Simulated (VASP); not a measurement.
Set up this calculation in VASP 6.6.1, as the native input.

```
Task                   : single point
Functional             : r2SCAN
Potentials or basis    : VASP PAW PBE potentials, release 64 (Ge_d, O, S)
Cutoff                 : 520 eV
k mesh                 : 12 × 12 × 1
Occupations            : gaussian, width 0.01 eV
Spin                   : no spin polarisation
Dipole correction      : yes
Further INCAR settings : ALGO = Normal; EDIFF = 1e-07; NBANDS = 20
```

System: GeSO, a slab with vacuum.

```
Ge O S
1.0
     3.15814    0.00000    0.00000
    -1.57907    2.73503    0.00000
     0.00000    0.00000   28.65269
Ge O S
1 1 1
Direct
  0.00000 0.00000 0.32002
  0.33333 0.66667 0.35167
  0.66667 0.33333 0.27063
```

One way to write it, as run:

POSCAR

```
GeSO
1.0
    3.1581354640      0.0000000000      0.0000000000
   -1.5790677320      2.7350255404      0.0000000000
    0.0000000000      0.0000000000     28.6526853976
Ge O S
1 1 1
Direct
    0.0000000000      0.0000000000      0.3200238476
    0.3333333333      0.6666666667      0.3516694159
    0.6666666667      0.3333333333      0.2706267887
```

INCAR.step1

```
ALGO     = Normal         # electronic algorithm
DIPOL    = 0.5 0.5 0.314
EDIFF    = 1E-4           # SCF threshold, eV
ENCUT    = 520            # plane-wave cutoff, eV
GGA      = PE             # functional
IDIPOL   = 3            
ISMEAR   = 0              # smearing method
LASPH    = True           # aspherical terms in the spheres
LCHARG   = False          # write CHGCAR
LDIPOL   = True         
LREAL    = False          # projectors in reciprocal space
LWAVE    = True           # write WAVECAR
NBANDS   = 20             # bands
NELM     = 60             # most SCF steps
PREC     = Accurate       # precision mode
SIGMA    = 0.01           # smearing width, eV
```

INCAR.step2

```
ALGO     = Normal         # electronic algorithm
DIPOL    = 0.5 0.5 0.314
EDIFF    = 1E-7           # SCF threshold, eV
ENCUT    = 520            # plane-wave cutoff, eV
IDIPOL   = 3            
ISIF     = 2              # what is computed and relaxed
ISMEAR   = 0              # smearing method
ISTART   = 1            
LASPH    = True           # aspherical terms in the spheres
LCHARG   = False          # write CHGCAR
LDIPOL   = True         
LMIXTAU  = True         
LREAL    = False          # projectors in reciprocal space
LWAVE    = False          # write WAVECAR
METAGGA  = R2SCAN         # meta-GGA
NBANDS   = 20             # bands
NELM     = 60             # most SCF steps
PREC     = Accurate       # precision mode
SIGMA    = 0.01           # smearing width, eV
```

KPOINTS

```
k-points
0
Gamma
  12 12 1
```

Potentials or basis: VASP PAW PBE potentials, release 64 (Ge_d, O, S).

Launch:

```sh
$ cat potpaw_PBE.64/Ge_d/POTCAR potpaw_PBE.64/O/POTCAR potpaw_PBE.64/S/POTCAR > POTCAR
$ cp INCAR.step1 INCAR
$ mpirun -np 1 vasp_std > vasp.out
$ cp INCAR.step2 INCAR
$ mpirun -np 1 vasp_std > vasp.out
```

Results of the run:

The largest force is 0.038 eV/Å and the band gap on the k mesh is 1.03 eV.

Caveat: the PAW data sets were made with another functional, which shifts forces and pressure a little.

It took 12 min on 1 thread of Intel(R) Xeon(R) Platinum 8259CL CPU @ 2.50GHz (Skylake/Cascade Lake), on a shared host, peak memory 0.45 GiB.
